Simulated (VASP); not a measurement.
# Ag (Fm-3m) in VASP: notebook

Ag is run at these levels: PBE+D3(BJ); tasks: relaxation of cell and atoms, single point.

All numbers are computed with VASP 6.6.1; they aren't measurements. Logs are shortened: lines on timing, memory, paths and dates and some standing lists are left out, and cuts for length are marked.

### Step 1. The cell of the first run

It takes space group Fm-3m (No. 225, cubic). The conventional cell has a = 4.897 Å, b = 4.897 Å, c = 4.897 Å, α = 90.00°, β = 90.00°, γ = 90.00°. Within 4.6 Å of Ag (site symmetry m-3m) lie 12 Ag at 3.46 Å.

### Step 2. Relaxation of cell and atoms, PBE+D3(BJ)

INCAR reads:

```
ALGO = Normal
EDIFF = 1E-7
EDIFFG = -0.05
ENCUT = 500
GGA = PE
GGA_COMPAT = False
IBRION = 2
ISIF = 3
ISMEAR = 0
IVDW = 12
LASPH = True
LCHARG = False
LREAL = False
LWAVE = False
NELM = 120
NELMIN = 4
NSW = 80
PREC = Accurate
SIGMA = 0.1
```

KPOINTS reads:

```
k-points
0
Gamma
  8 8 8
```

POSCAR reads:

```
Ag
1.0
    0.0000000000      2.4482740324      2.4482740324
    2.4482740324      0.0000000000      2.4482740324
    2.4482740324      2.4482740324      0.0000000000
Ag
1
Direct
    0.0000000000      0.0000000000      0.0000000000
```

Potentials or basis: VASP PAW PBE potentials, release 64 (Ag).

Started as:

```console
$ cat potpaw_PBE.64/Ag/POTCAR > POTCAR
$ mpirun -np 1 vasp_std > vasp.out
```

OUTCAR:

```text
EDIFF = 1E-7
   EDIFFG = -0.05
   ENCUT = 500
   GGA = PE
   IBRION = 2
   ISIF = 3
   ISMEAR = 0
   IVDW = 12
   LASPH = True
   LREAL = False
   NELM = 120
   NELMIN = 4
   NSW = 80
   PREC = Accurate
 IVDW          = 12

 ion  position               nearest neighbor table
   1  0.000  0.000  0.000-

  LATTYP: Found a face centered cubic cell.
 ALAT       =     4.8965480648

  Lattice vectors:

 A1 = (   0.0000000000,   2.4482740324,   2.4482740324)
 A2 = (   2.4482740324,   0.0000000000,   2.4482740324)
 A3 = (   2.4482740324,   2.4482740324,   0.0000000000)

Analysis of symmetry for initial positions (statically):
=====================================================================
 Subroutine PRICEL returns:
 Original cell was already a primitive cell.

 Routine SETGRP: Setting up the symmetry group for a
 face centered cubic supercell.

 Subroutine GETGRP returns: Found 48 space group operations
 (whereof 48 operations were pure point group operations)
 out of a pool of 48 trial point group operations.

The static configuration has the point symmetry O_h .

Analysis of symmetry for dynamics (positions and initial velocities):
=====================================================================
 Subroutine PRICEL returns:
 Original cell was already a primitive cell.

 Routine SETGRP: Setting up the symmetry group for a
 face centered cubic supercell.

 Subroutine GETGRP returns: Found 48 space group operations
 (whereof 48 operations were pure point group operations)
 out of a pool of 48 trial point group operations.

The dynamic configuration has the point symmetry O_h .

 Subroutine INISYM returns: Found 48 space group operations
 (whereof 48 operations are pure point group operations),
 and found     1 'primitive' translations

----------------------------------------------------------------------------------------

                                     Primitive cell

  volume of cell :      29.3501

  direct lattice vectors                    reciprocal lattice vectors
     0.000000000  2.448274032  2.448274032    -0.204225505  0.204225505  0.204225505
     2.448274032  0.000000000  2.448274032     0.204225505 -0.204225505  0.204225505
     2.448274032  2.448274032  0.000000000     0.204225505  0.204225505 -0.204225505

  length of vectors
     3.462382341  3.462382341  3.462382341     0.353728950  0.353728950  0.353728950

  position of ions in fractional coordinates (direct lattice)
     0.000000000  0.000000000  0.000000000

  ion indices of the primitive-cell ions
   primitive index   ion index
                 1           1

----------------------------------------------------------------------------------------

 KPOINTS: k-points

Automatic generation of k-mesh.
 Grid dimensions read from file:
 generate k-points for:    8    8    8

 Generating k-lattice:

  Cartesian coordinates                     Fractional coordinates (reciprocal lattice)
    -0.025528188  0.025528188  0.025528188     0.125000000  0.000000000  0.000000000
     0.025528188 -0.025528188  0.025528188     0.000000000  0.125000000  0.000000000
     0.025528188  0.025528188 -0.025528188     0.000000000  0.000000000  0.125000000

  Length of vectors
     0.044216119  0.044216119  0.044216119

  Shift w.r.t. Gamma in fractional coordinates (k-lattice)
     0.000000000  0.000000000  0.000000000

 Subroutine IBZKPT returns following result:
 ===========================================

 Found     29 irreducible k-points:

 Following reciprocal coordinates:
            Coordinates               Weight
  0.000000  0.000000  0.000000      1.000000
  0.125000  0.000000  0.000000      8.000000
  0.250000  0.000000  0.000000      8.000000
  0.375000  0.000000  0.000000      8.000000
  0.500000  0.000000  0.000000      4.000000
  0.125000  0.125000  0.000000      6.000000
[... 16 lines left out ...]
  0.500000  0.250000  0.125000     48.000000
 -0.375000  0.250000  0.125000     24.000000
 [... further k-points ...]
   k-points           NKPTS =     29   k-points in BZ     NKDIM =     29   number of bands    NBANDS=      9
   number of dos      NEDOS =    301   number of ions     NIONS =      1
   total plane-waves  NPLWV =  21952
   dimension x,y,z NGX =    28 NGY =   28 NGZ =   28
   dimension x,y,z NGXF=    56 NGYF=   56 NGZF=   56
   ions per type =               1
   NGX,Y,Z   is equivalent  to a cutoff of  13.44, 13.44, 13.44 a.u.
   NGXF,Y,Z  is equivalent  to a cutoff of  26.89, 26.89, 26.89 a.u.
 SYSTEM =  unknown system
   PREC   = accura    normal or accurate (medium, high low for compatibility)
   ISTART =      0    job   : 0-new  1-cont  2-samecut
   ICHARG =      2    charge: 1-file 2-atom 10-const
   ISPIN  =      1    spin polarized calculation?
   LNONCOLLINEAR =      F non collinear calculations
   LSORBIT =      F    spin-orbit coupling
   LASPH  =      T    aspherical Exc in radial PAW
   ENCUT  =  500.0 eV  36.75 Ry    6.06 a.u.   6.31  6.31  6.31*2*pi/ulx,y,z
   NELM   =    120;   NELMIN=  4; NELMDL= -5     # of ELM steps
   EDIFF  = 0.1E-06   stopping-criterion for ELM
   LREAL  =      F    real-space projection
   EDIFFG = -.5E-01   stopping-criterion for IOM
   NSW    =     80    number of steps for IOM
   IBRION =      2    ionic relax: 0-MD 1-quasi-New 2-CG
   NFREE  =      1    steps in history (QN), initial steepest desc. (CG)
   ISIF   =      3    stress and relaxation
   ISYM   =      2    0-nonsym 1-usesym 2-fastsym
   POTIM  = 0.5000    time-step for ionic-motion
   TEBEG  =    0.0;   TEEND  =   0.0 temperature during run
   PSTRESS=    0.0 pullay stress
   NELECT =      11.0000    total number of electrons
   NUPDOWN=      -1.0000    fix difference up-down
   EMIN   =  10.00;   EMAX   =-10.00  energy-range for DOS
   EFERMI =   0.00;   METHOD = LEGACY
   ISMEAR =     0;   SIGMA  =   0.10  broadening in eV -4-tet -1-fermi 0-gaus
   EFERMI_NEDOS =   21; number of points for ismear=-14 and -15
   IALGO  =     38    algorithm
   IMIX   =      4    mixing-type and parameters
     AMIX     =   0.40;   BMIX     =  1.00
     AMIX_MAG =   1.60;   BMIX_MAG =  1.00
  volume/ion in A,a.u.               =      29.35       198.06
  Fermi-wavevector in a.u.,A,eV,Ry     =   1.180327  2.230495 18.955256  1.393172
  Thomas-Fermi vector in A             =   2.316621
   LORBIT       =      0    0 simple, 1 ext, 2 COOP (PROOUT), +10 PAW based schemes
   GGA     = PE    functional components
   LHFCALC =     F    Hartree Fock is set to
   AEXX    =    0.0000 exact exchange contribution
   IVDW    =    12    specifies the selected vdW correction
   LEPSILON=     F    determine dielectric tensor
   LRPA    =     F    only Hartree local field effects (RPA)
 conjugate gradient relaxation of ions
 non-spin polarized calculation
 Gauss-broadening in eV      SIGMA  =   0.10
  energy-cutoff  :      500.00
  volume of cell :       29.35
 maximum number of plane-waves:       757
 NGX is ok and might be reduce to    28
   NGX = 13   NGY = 13   NGZ = 13

--------------------------------------- Ionic step        1  -------------------------------------------

 number of electron      11.0000002 magnetization

 Free energy of the ion-electron system (eV)
  ---------------------------------------------------
  ext. energy  EPLUGINS =         0.00000000
  ---------------------------------------------------
  free energy    TOTEN  =        -2.03208627 eV

  energy without entropy =       -2.03059341  energy(sigma->0) =       -2.03133984

 E-fermi :   2.6860     XC(G=0):  -9.2776

 val. band max:        2.6005347839   @ k =  -0.3750   0.1250   0.0000
 cond. band min:       2.9774798253   @ k =   0.5000   0.3750   0.1250
 fundamental gap:      0.3769450414
 Fermi energy:         2.6859622305

 k-point     1 :       0.0000    0.0000    0.0000
  band No.  band energies     occupation
      1      -1.7842      2.00000
      2      -0.7145      2.00000
      3      -0.7145      2.00000
      4      -0.7145      2.00000
      5      -0.3384      2.00000
      6      -0.3384      2.00000
      7      16.9393      0.00000
      8      17.3960      0.00000
      9      17.3960      0.00000
[... 265 lines left out ...]
 k-point    24 :      -0.3750    0.2500    0.1250
  band No.  band energies     occupation
      1      -0.9928      2.00000
      2      -0.8388      2.00000
      3      -0.4701      2.00000
      4      -0.4484      2.00000
      5      -0.0625      2.00000
      6       4.7636      0.00000
      7       4.9024      0.00000
      8      11.2014      0.00000
      9      12.0749      0.00000

 [... further k-points ...]

------------------------ aborting loop because EDIFF is reached ----------------------------------------

 Edisp (eV)   -0.34210

 E8    (eV) :    -0.1510
[... 69 lines left out ...]
--------------------------------------- Ionic step        3  -------------------------------------------

 number of electron      11.0000000 magnetization

 E-fermi :  28.0692     XC(G=0): -17.6712

 val. band max:       28.0395795782   @ k =   0.5000   0.5000   0.0000
 cond. band min:      28.0937285243   @ k =   0.5000   0.2500   0.1250
 fundamental gap:      0.0541489461
 Fermi energy:        28.0692265326

 k-point     1 :       0.0000    0.0000    0.0000
  band No.  band energies     occupation
      1      10.8281      2.00000
      2      15.8735      2.00000
      3      15.8735      2.00000
      4      15.8735      2.00000
      5      19.8944      2.00000
      6      19.8944      2.00000
      7      40.1185      0.00000
      8      49.2142      0.00000
      9      49.2142      0.00000
[... 265 lines left out ...]
 k-point    24 :      -0.3750    0.2500    0.1250
  band No.  band energies     occupation
      1      13.0055      2.00000
      2      13.8016      2.00000
      3      17.3175      2.00000
      4      17.8665      2.00000
      5      22.5460      2.00000
      6      31.3176      0.00000
      7      37.0076      0.00000
      8      43.7672      0.00000
      9      47.4877      0.00000

 [... further k-points ...]

------------------------ aborting loop because EDIFF is reached ----------------------------------------

 Edisp (eV)   -1.34643

 E8    (eV) :    -0.5937
[... 24 lines left out ...]
  FREE ENERGIE OF THE ION-ELECTRON SYSTEM (eV)
  ---------------------------------------------------
  free  energy   TOTEN  =         6.5590145025 eV

  energy  without entropy=        6.5652451974  energy(sigma->0) =        6.56212985

[... ionic steps 4 to 7 ...]

--------------------------------------- Ionic step        8  -------------------------------------------

 number of electron      10.9999999 magnetization

------------------------ aborting loop because EDIFF is reached ----------------------------------------
[... 73 lines left out ...]
--------------------------------------- Ionic step       10  -------------------------------------------

 number of electron      10.9999999 magnetization

 Free energy of the ion-electron system (eV)
  ---------------------------------------------------
  ext. energy  EPLUGINS =         0.00000000
  ---------------------------------------------------
  free energy    TOTEN  =        -2.67915341 eV

  energy without entropy =       -2.67611758  energy(sigma->0) =       -2.67763550

 E-fermi :   8.3121     XC(G=0): -12.2393

 val. band max:        8.2375452115   @ k =   0.5000   0.2500   0.1250
 cond. band min:       8.7290132379   @ k =   0.5000   0.3750   0.1250
 fundamental gap:      0.4914680264
 Fermi energy:         8.3121294917

 k-point     1 :       0.0000    0.0000    0.0000
  band No.  band energies     occupation
      1       0.6961      2.00000
      2       3.6829      2.00000
      3       3.6829      2.00000
      4       3.6829      2.00000
      5       4.7271      2.00000
      6       4.7271      2.00000
      7      24.5369      0.00000
      8      28.1456      0.00000
      9      28.1456      0.00000
[... 265 lines left out ...]
 k-point    24 :      -0.3750    0.2500    0.1250
  band No.  band energies     occupation
      1       2.7430      2.00000
      2       3.2266      2.00000
      3       4.1178      2.00000
      4       4.2890      2.00000
      5       5.4534      2.00000
      6      10.7984      0.00000
      7      12.4809      0.00000
      8      20.9681      0.00000
      9      21.1181      0.00000

 [... further k-points ...]

------------------------ aborting loop because EDIFF is reached ----------------------------------------

 Edisp (eV)   -0.59202

 E8    (eV) :    -0.2587
[... 24 lines left out ...]
  FREE ENERGIE OF THE ION-ELECTRON SYSTEM (eV)
  ---------------------------------------------------
  free  energy   TOTEN  =        -3.2711695487 eV

  energy  without entropy=       -3.2681337091  energy(sigma->0) =       -3.26965163

 reached required accuracy - stopping structural energy minimisation
```

Run time: 62 s. Hardware: 1 thread of AMD EPYC 7R13 (Zen 3), shared host; peak memory 0.16 GiB.

What came out:

```
Free energy                           : -3.2712 eV
Relaxed volume                        : 16.96 Å³/atom
Relaxed cell                          : a = 2.884 Å, b = 2.884 Å, c = 2.884 Å, α = 60.00°, β = 60.00°, γ = 60.00°
Space group after relaxing (to 0.1 Å) : Fm-3m (No. 225)
Pressure after relaxing               : 0.0 GPa
Band gap on the k mesh                : zero (an odd number of electrons rules out a gap without spin polarisation)
Dispersion energy per atom            : -0.592 eV
```

Final structure:
```yaml
crystal:
  lattice:
    - [0.00000, 2.03938, 2.03938]
    - [2.03938, 0.00000, 2.03938]
    - [2.03938, 2.03938, 0.00000]
  atoms:
    - { symbol: Ag, position: [0.00000, 0.00000, 0.00000] }
```

Caveat: the volume moved by over 15 % at a fixed basis, so the end points are rough.

(Part 1 of 2 ends here.)

The gap in the log of VASP goes by the Fermi energy; the results here count the filled bands.